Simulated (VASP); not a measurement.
# Ga2SbP (P-4m2) in VASP: single point with PBE

Aim: the single point of Ga2SbP with PBE.

Program: VASP 6.6.1. These are calculated values, not measurements. Logs are shortened: lines on timing, memory, paths and dates and some standing lists are left out, and cuts for length are marked.

## (1) The cell of the first run

The structure is tetragonal, space group P-4m2 (No. 115). Conventional cell: a = 4.093 Å, b = 4.093 Å, c = 5.720 Å, α = 90.00°, β = 90.00°, γ = 90.00°. P (site symmetry -4m2) has 4 Ga at 2.41 Å within 3.2 Å. Within 3.2 Å of Ga (site symmetry 2mm) lie 2 P at 2.41 Å and 2 Sb at 2.59 Å. Within 3.4 Å of Sb (site symmetry -4m2) lie 4 Ga at 2.59 Å.

## (2) Single point, PBE (uniaxial z strain -1.4%)

The input, INCAR:

```
SYSTEM = Ga2SbP
  PREC = Accurate
  ENCUT = 500
  EDIFF = 1E-6
  ISMEAR = -1
  SIGMA = 0.02
  LREAL = .False.
  LASPH = .True.
  NELM = 120
  ALGO = Normal
  ISIF = 2
  LWAVE = .False.
  LCHARG = .False.
  GGA = PE
  NBANDS = 26
  GGA_COMPAT = .False.
```

The input, KPOINTS:

```
regular mesh
0
Gamma
  6 6 4
  0 0 0
```

The input, POSCAR:

```
Ga2SbP
1.0
    4.0926218737      0.0000000000      0.0000000000
    0.0000000000      4.0926218737      0.0000000000
    0.0000000000      0.0000000000      5.7199222945
P Ga Sb
1 2 1
Direct
    0.0000000000      0.0000000000      0.0000000000
    0.0000000000      0.5000000000      0.7763536347
    0.5000000000      0.0000000000      0.2236463653
    0.5000000000      0.5000000000      0.5000000000
```

Potentials or basis: VASP PAW PBE potentials, release 64 (P, Ga_d, Sb).

Started as:

```sh
cat potpaw_PBE.64/P/POTCAR potpaw_PBE.64/Ga_d/POTCAR potpaw_PBE.64/Sb/POTCAR > POTCAR
mpirun -np 1 vasp_std > vasp.out
```

OUTCAR:

```text
SYSTEM = Ga2SbP
   PREC = Accurate
   ENCUT = 500
   EDIFF = 1E-6
   ISMEAR = -1
   LREAL = .False.
   LASPH = .True.
   NELM = 120
   ISIF = 2
   GGA = PE

 ion  position               nearest neighbor table
   1  0.000  0.000  0.000-   2 2.41   3 2.41   2 2.41   3 2.41
   2  0.000  0.500  0.776-   1 2.41   1 2.41   4 2.59   4 2.59
   3  0.500  0.000  0.224-   1 2.41   1 2.41   4 2.59   4 2.59
   4  0.500  0.500  0.500-   2 2.59   3 2.59   3 2.59   2 2.59

  LATTYP: Found a simple tetragonal cell.
 ALAT       =     4.0926218737
 C/A-ratio  =     1.3976180725

  Lattice vectors:

 A1 = (   4.0926218737,   0.0000000000,   0.0000000000)
 A2 = (   0.0000000000,   4.0926218737,   0.0000000000)
 A3 = (   0.0000000000,   0.0000000000,   5.7199222945)

Analysis of symmetry for initial positions (statically):
=====================================================================
 Subroutine PRICEL returns:
 Original cell was already a primitive cell.

 Routine SETGRP: Setting up the symmetry group for a
 simple tetragonal supercell.

 Subroutine GETGRP returns: Found  8 space group operations
 (whereof  8 operations were pure point group operations)
 out of a pool of 16 trial point group operations.

The static configuration has the point symmetry D_2d.

Analysis of symmetry for dynamics (positions and initial velocities):
=====================================================================
 Subroutine PRICEL returns:
 Original cell was already a primitive cell.

 Routine SETGRP: Setting up the symmetry group for a
 simple tetragonal supercell.

 Subroutine GETGRP returns: Found  8 space group operations
 (whereof  8 operations were pure point group operations)
 out of a pool of 16 trial point group operations.

The dynamic configuration has the point symmetry D_2d.

 Subroutine INISYM returns: Found  8 space group operations
 (whereof  8 operations are pure point group operations),
 and found     1 'primitive' translations

----------------------------------------------------------------------------------------

                                     Primitive cell

  volume of cell :      95.8061

  direct lattice vectors                    reciprocal lattice vectors
     4.092621874  0.000000000  0.000000000     0.244342143  0.000000000  0.000000000
     0.000000000  4.092621874  0.000000000     0.000000000  0.244342143  0.000000000
     0.000000000  0.000000000  5.719922294     0.000000000  0.000000000  0.174827550

  length of vectors
     4.092621874  4.092621874  5.719922294     0.244342143  0.244342143  0.174827550

  position of ions in fractional coordinates (direct lattice)
     0.000000000  0.000000000  0.000000000
     0.000000000  0.500000000  0.776353635
     0.500000000  0.000000000  0.223646365
     0.500000000  0.500000000  0.500000000

  ion indices of the primitive-cell ions
   primitive index   ion index
                 1           1
                 2           2
                 3           3
                 4           4

----------------------------------------------------------------------------------------

 KPOINTS: regular mesh

Automatic generation of k-mesh.
 Grid dimensions read from file:
 generate k-points for:    6    6    4

 Generating k-lattice:

  Cartesian coordinates                     Fractional coordinates (reciprocal lattice)
     0.040723691  0.000000000  0.000000000     0.166666667  0.000000000  0.000000000
     0.000000000  0.040723691  0.000000000     0.000000000  0.166666667  0.000000000
     0.000000000  0.000000000  0.043706887     0.000000000  0.000000000  0.250000000

  Length of vectors
     0.040723691  0.040723691  0.043706887

  Shift w.r.t. Gamma in fractional coordinates (k-lattice)
     0.000000000  0.000000000  0.000000000

 Subroutine IBZKPT returns following result:
 ===========================================

 Found     30 irreducible k-points:

 Following reciprocal coordinates:
            Coordinates               Weight
  0.000000  0.000000  0.000000      1.000000
  0.166667  0.000000  0.000000      4.000000
  0.333333  0.000000  0.000000      4.000000
  0.500000  0.000000  0.000000      2.000000
  0.166667  0.166667  0.000000      4.000000
  0.333333  0.166667  0.000000      8.000000
[... 16 lines left out ...]
  0.333333  0.000000  0.500000      4.000000
  0.500000  0.000000  0.500000      2.000000
 [... further k-points ...]
   k-points           NKPTS =     30   k-points in BZ     NKDIM =     30   number of bands    NBANDS=     26
   number of dos      NEDOS =    301   number of ions     NIONS =      4
   total plane-waves  NPLWV =  37800
   dimension x,y,z NGX =    30 NGY =   30 NGZ =   42
   dimension x,y,z NGXF=    60 NGYF=   60 NGZF=   84
   ions per type =               1   2   1
   NGX,Y,Z   is equivalent  to a cutoff of  12.19, 12.19, 12.21 a.u.
   NGXF,Y,Z  is equivalent  to a cutoff of  24.37, 24.37, 24.41 a.u.
 SYSTEM =  Ga2SbP
   PREC   = accura    normal or accurate (medium, high low for compatibility)
   ISTART =      0    job   : 0-new  1-cont  2-samecut
   ICHARG =      2    charge: 1-file 2-atom 10-const
   ISPIN  =      1    spin polarized calculation?
   LNONCOLLINEAR =      F non collinear calculations
   LSORBIT =      F    spin-orbit coupling
   LASPH  =      T    aspherical Exc in radial PAW
   ENCUT  =  500.0 eV  36.75 Ry    6.06 a.u.   7.46  7.46 10.43*2*pi/ulx,y,z
   NELM   =    120;   NELMIN=  2; NELMDL= -5     # of ELM steps
   EDIFF  = 0.1E-05   stopping-criterion for ELM
   LREAL  =      F    real-space projection
   EDIFFG = 0.1E-04   stopping-criterion for IOM
   NSW    =      0    number of steps for IOM
   IBRION =     -1    ionic relax: 0-MD 1-quasi-New 2-CG
   NFREE  =      0    steps in history (QN), initial steepest desc. (CG)
   ISIF   =      2    stress and relaxation
   ISYM   =      2    0-nonsym 1-usesym 2-fastsym
   POTIM  = 0.5000    time-step for ionic-motion
   TEBEG  =    0.0;   TEEND  =   0.0 temperature during run
   PSTRESS=    0.0 pullay stress
   NELECT =      36.0000    total number of electrons
   NUPDOWN=      -1.0000    fix difference up-down
   EMIN   =  10.00;   EMAX   =-10.00  energy-range for DOS
   EFERMI =   0.00;   METHOD = LEGACY
   ISMEAR =    -1;   SIGMA  =   0.02  broadening in eV -4-tet -1-fermi 0-gaus
   EFERMI_NEDOS =   21; number of points for ismear=-14 and -15
   IALGO  =     38    algorithm
   IMIX   =      4    mixing-type and parameters
     AMIX     =   0.40;   BMIX     =  1.00
     AMIX_MAG =   1.60;   BMIX_MAG =  1.00
  volume/ion in A,a.u.               =      23.95       161.63
  Fermi-wavevector in a.u.,A,eV,Ry     =   1.181348  2.232424 18.988063  1.395583
  Thomas-Fermi vector in A             =   2.317623
   LORBIT       =      0    0 simple, 1 ext, 2 COOP (PROOUT), +10 PAW based schemes
   GGA     = PE    functional components
   LHFCALC =     F    Hartree Fock is set to
   AEXX    =    0.0000 exact exchange contribution
   IVDW    =     0    specifies the selected vdW correction
   LEPSILON=     F    determine dielectric tensor
   LRPA    =     F    only Hartree local field effects (RPA)
 non-spin polarized calculation
  energy-cutoff  :      500.00
  volume of cell :       95.81
 maximum number of plane-waves:      2468
 NGX is ok and might be reduce to    30
   NGX = 15   NGY = 15   NGZ = 21

 number of electron      36.0000031 magnetization

 Free energy of the ion-electron system (eV)
  ---------------------------------------------------
  ext. energy  EPLUGINS =         0.00000000
  ---------------------------------------------------
  free energy    TOTEN  =       -16.13375560 eV

  energy without entropy =      -16.13372414  energy(sigma->0) =      -16.13373987

 E-fermi :   5.2380     XC(G=0):  -9.5071

 val. band max:        5.1305759116   @ k =   0.0000   0.0000   0.0000
 cond. band min:       5.3314387048   @ k =   0.0000   0.0000   0.0000
 fundamental gap:      0.2008627932
 Fermi energy:         5.2380249899

 k-point     1 :       0.0000    0.0000    0.0000
  band No.  band energies     occupation
      1      -9.9934      2.00000
      2      -9.9210      2.00000
      3      -9.9210      2.00000
      4      -9.9106      2.00000
      5      -9.8746      2.00000
      6      -9.8746      2.00000
[... 18 lines left out ...]
     25      11.8555      0.00000
     26      13.8304      0.00000

 k-point     2 :       0.1667    0.0000    0.0000
  band No.  band energies     occupation
      1      -9.9889      2.00000
      2      -9.9293      2.00000
      3      -9.9181      2.00000
      4      -9.9073      2.00000
      5      -9.8794      2.00000
      6      -9.8780      2.00000
[... 18 lines left out ...]
     25      12.5365      0.00000
     26      12.8183      0.00000

 k-point     3 :       0.3333    0.0000    0.0000
  band No.  band energies     occupation
      1      -9.9815      2.00000
      2      -9.9453      2.00000
      3      -9.9106      2.00000
      4      -9.9038      2.00000
      5      -9.8864      2.00000
      6      -9.8835      2.00000
[... 18 lines left out ...]
     25      11.4150      0.00000
     26      11.9304      0.00000

 k-point     4 :       0.5000    0.0000    0.0000
  band No.  band energies     occupation
      1      -9.9786      2.00000
      2      -9.9533      2.00000
      3      -9.9037      2.00000
      4      -9.9036      2.00000
      5      -9.8938      2.00000
      6      -9.8836      2.00000
[... 18 lines left out ...]
     25      11.0642      0.00000
     26      11.1613      0.00000
[... 496 lines left out ...]
      1      -9.9745      2.00000
      2      -9.9382      2.00000
      3      -9.9086      2.00000
      4      -9.9079      2.00000
      5      -9.8901      2.00000
      6      -9.8897      2.00000
[... 18 lines left out ...]
     25      10.5677      0.00000
     26      10.8108      0.00000

 k-point    23 :       0.3333    0.0000    0.5000
  band No.  band energies     occupation
      1      -9.9766      2.00000
      2      -9.9500      2.00000
      3      -9.9088      2.00000
      4      -9.9062      2.00000
      5      -9.8944      2.00000
      6      -9.8885      2.00000
[... 18 lines left out ...]
     25      11.1339      0.00000
     26      12.6042      0.00000

 k-point    24 :       0.5000    0.0000    0.5000
  band No.  band energies     occupation
      1      -9.9794      2.00000
      2      -9.9564      2.00000
      3      -9.9088      2.00000
      4      -9.9050      2.00000
      5      -9.8966      2.00000
      6      -9.8867      2.00000
[... 18 lines left out ...]
     25      11.8168      0.00000
     26      12.5972      0.00000

 [... further k-points ...]

------------------------ aborting loop because EDIFF is reached ----------------------------------------

  FORCE on cell =-STRESS in cart. coord.  units (eV):
  Direction    XX          YY          ZZ          XY          YZ          ZX
  --------------------------------------------------------------------------------------
  -------------------------------------------------------------------------------------
  Total        1.7554749      1.7554749      2.2380969      0.0000000      0.0000000      0.0000000
  in kB       29.3570112     29.3570112     37.4279553      0.0000000      0.0000000      0.0000000
  external PRESSURE =      32.0473259 kB  Pullay stress =       0.0000000 kB

 VOLUME and BASIS-vectors are now :
 -----------------------------------------------------------------------------
  energy-cutoff  :      500.00
  volume of cell :       95.81
      direct lattice vectors                 reciprocal lattice vectors
     4.092621874  0.000000000  0.000000000     0.244342143  0.000000000  0.000000000
     0.000000000  4.092621874  0.000000000     0.000000000  0.244342143  0.000000000
     0.000000000  0.000000000  5.719922294     0.000000000  0.000000000  0.174827550

 POSITION                                       TOTAL-FORCE (eV/Angst)
 -----------------------------------------------------------------------------------
      0.00000      0.00000      0.00000         0.000000     -0.000000      0.000000
      0.00000      2.04631      4.44068        -0.000000     -0.000000      0.069830
      2.04631      0.00000      1.27924         0.000000     -0.000000     -0.069830
      2.04631      2.04631      2.85996         0.000000      0.000000      0.000000
 -----------------------------------------------------------------------------------
    total drift:                                0.000000     -0.000000     -0.000000

  FREE ENERGIE OF THE ION-ELECTRON SYSTEM (eV)
  ---------------------------------------------------
  free  energy   TOTEN  =       -16.1337555995 eV

  energy  without entropy=      -16.1337241355  energy(sigma->0) =      -16.13373987
```

It took 55 s on 1 thread of Intel Xeon 8481C, shared host; peak memory 0.23 GiB.

What came out:

```yaml
Free_energy: -16.1338 eV
Pressure: 3.2 GPa
Largest_force: 0.070 eV/Å
Band_gap_on_the_k_mesh: 0.20 eV
```

Forces on the atoms (eV/Å):
```
P    0.000  0.000  0.000
Ga   0.000  0.000  0.070
Ga   0.000  0.000 -0.070
Sb   0.000  0.000  0.000
```

Caveat: the cell differs from its parent crystal (uniaxial z strain -1.4%); the cell stands under pressure; semilocal functionals underestimate gaps, and a narrow one can read as zero; spin-orbit coupling is left out, which moves the levels of the heavy elements.
